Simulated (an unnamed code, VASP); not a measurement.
## Ca in VASP and in the unnamed code

```
CELL_PARAMETERS angstrom
-2.27920 2.27920 2.24000
2.27920 -2.27920 2.24000
2.27920 2.27920 -2.24000
ATOMIC_POSITIONS crystal
Ca 0.00000 0.00000 0.00000
```

Change from the starting cell: strain +0.0175 x Voigt [1, 1, 0, 0, 0, 0], atoms carried along.

Alike in both runs: task single point; functional r2SCAN; k mesh 16 × 16 × 16; occupations gaussian, width 0.15 eV; no spin polarisation.

```csv
,VASP,unnamed code
version,VASP 6.6.1,unnamed code
potentials or method,"VASP PAW PBE potentials, release 64 (Ca_sv)","scalar-relativistic, plane waves, PAW"
plane-wave cutoff (eV),520,500
valence electrons in the cell,10,10
```

|  | VASP | unnamed code | unnamed code less VASP |
| --- | --- | --- | --- |
| gap on the k mesh at the Fermi level (eV) | none | none | - |
| pressure (GPa) | -1.1 | -1.1 | -0.04 |

VASP's potentials were made for PBE, not for r2SCAN. A gap of «none» marks a metal or a gap that the smearing closes. The functional is the same, so the differences come from potentials, cutoffs and numerics.

How long it took:

|  | VASP | unnamed code |
| --- | --- | --- |
| wall time | not given | 17 s |
| run on | 1 core | 1 thread |
| processor | Intel Xeon 6975P-C (Granite Rapids) | Arm Neoverse V1 |
| launch command | `mpirun -np 1 vasp_std > vasp.out` | `dft run input.yaml --threads 1 --pin off --max-ram 2560MiB --backend cpu --events-out ev --progress --plain --runs-dir out` |

Each run was timed once on a host shared with other jobs, which can slow it. A time includes anything else that the run computed. The unnamed code was a development build.
